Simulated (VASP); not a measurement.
Runs of VASP 6.6.1 on Cu. Symmetry: I4/mmm, No. 139, tetragonal system. Conventional cell: a = 2.886 Å, b = 2.886 Å, c = 2.752 Å, α = 90.00°, β = 90.00°, γ = 90.00°. Within 3.2 Å of Cu (site symmetry 4/mmm) lie 14 Cu at 2.46 to 2.89 Å. 

```tsv
k mesh	gap on the mesh (eV)	pressure (GPa)
4 × 4 × 4	none	-7.6
10 × 10 × 10	none	(b)
8 × 8 × 8	none	(a)
7 × 7 × 7	none	-6.6
6 × 6 × 6	none	-6.5
```

Alike in all rows: task single point; level LDA; potentials or basis VASP PAW LDA potentials, release 64 (Cu); no spin polarisation; cell as given; cutoff (eV) 600; smearing fermi-dirac 0.1 eV.

**Question.** Estimate the missing entries.

**Answer.** (a) -6.7; (b) -6.8.

Caveats: some runs use coarse meshes; the cell stands under tension (at least some runs).

A gap of «none» marks levels without a gap at the run's occupations.

Run times: 5 timed runs behind this (LDA single point) took 4.3 to 12 s of wall time each (median 6 s), on one MPI rank of Intel Xeon Platinum 8124M (Skylake/Cascade Lake). Launch command: `mpirun -np 1 vasp_std > vasp.out`. The hosts were shared, so the times are rough.
